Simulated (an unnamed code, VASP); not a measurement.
Zn in VASP and in the unnamed code

```
Zn
1.0
     0.26893    2.10759    2.10759
     2.10759    0.26893    2.10759
     2.10759    2.10759    0.26893
Zn
1
Direct
  0.00000 0.00000 0.00000
```

Alike in both runs: task single point; functional PBE; k mesh 22 × 22 × 22; occupations gaussian, width 0.15 eV; no spin polarisation.

|  | VASP | unnamed code |
| --- | --- | --- |
| version | VASP 6.6.1 | unnamed code |
| potentials or method | VASP PAW PBE potentials, release 64 (Zn) | scalar-relativistic, plane waves, PAW |
| plane-wave cutoff (eV) | 520 | 520 |
| valence electrons in the cell | 12 | 12 |

The unnamed code gave:

```
gap on the k mesh at the Fermi level (eV)                     : none
pressure (GPa)                                                : 1.9
traceless stress, the component that is largest in VASP (GPa) : -0.37
```

Question: Estimate VASP's values.

Answer: gap on the k mesh at the Fermi level (eV): none; pressure (GPa): 2.0; traceless stress, the component that is largest in VASP (GPa): -0.49.

A gap of «none» marks a metal or a gap that the smearing closes. The functional is the same, so the differences come from potentials, cutoffs and numerics.

Cost of the runs:

|  | VASP | unnamed code |
| --- | --- | --- |
| wall time | not given | 10 s |
| run on | 1 core | 1 thread |
| processor | Intel Xeon Platinum 8259CL (Skylake/Cascade Lake) | Arm Neoverse V2 |
| launch command | `mpirun -np 1 vasp_std > vasp.out` | `dft run input.yaml --threads 1 --pin off --max-ram 2048MiB --backend cpu --events-out ev --progress --plain --runs-dir out` |

Each run was timed once on a host shared with other jobs, which can slow it. A run may also have computed things that aren't shown. The unnamed code was a development build. These times show the scale of the cost.
